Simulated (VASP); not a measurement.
Input of a VASP 6.6.1 run:

The input INCAR:

```
SYSTEM = PbF2
PREC = Accurate
ENCUT = 600
EDIFF = 1E-6
ISMEAR = 0
SIGMA = 0.05
LREAL = .FALSE.
LASPH = .TRUE.
NELM = 120
ALGO = Normal
ISIF = 2
LWAVE = .FALSE.
LCHARG = .FALSE.
GGA = PE
NBANDS = 21
GGA_COMPAT = .FALSE.
```

File KPOINTS:

```
regular mesh
0
G
  6 6 6
  0 0 0
```

File POSCAR:

```
PbF2
1.0
    0.0000000000      2.9636600000      2.9636600000
    2.9636600000      0.0000000000      2.9636600000
    2.9636600000      2.9636600000      0.0000000000
Pb F
1 2
Direct
    0.0000000000      0.0000000000      0.0000000000
    0.2500000000      0.2500000000      0.2500000000
    0.7500000000      0.7500000000      0.7500000000
```

Potentials or basis: VASP PAW PBE potentials, release 64 (Pb_d, F).

The run is started by

```sh
$ cat potpaw_PBE.64/Pb_d/POTCAR potpaw_PBE.64/F/POTCAR > POTCAR
$ mpirun -np 1 vasp_std > vasp.out
```

**Question.** Estimate the band gap on the k mesh.

**Answer.** 4.44 eV (least direct gap 4.56 eV).

**Question.** What does it give for the pressure?

**Answer.** 2.4 GPa.

Caveat: spin-orbit coupling is left out, which moves the levels of the heavy elements. A k mesh can miss the band edges.

Run time: the PBE single point behind this (3 atoms in its input) took 34 s (wall time) on one MPI rank of Intel Xeon 8481C. The host was shared, so the time is rough.
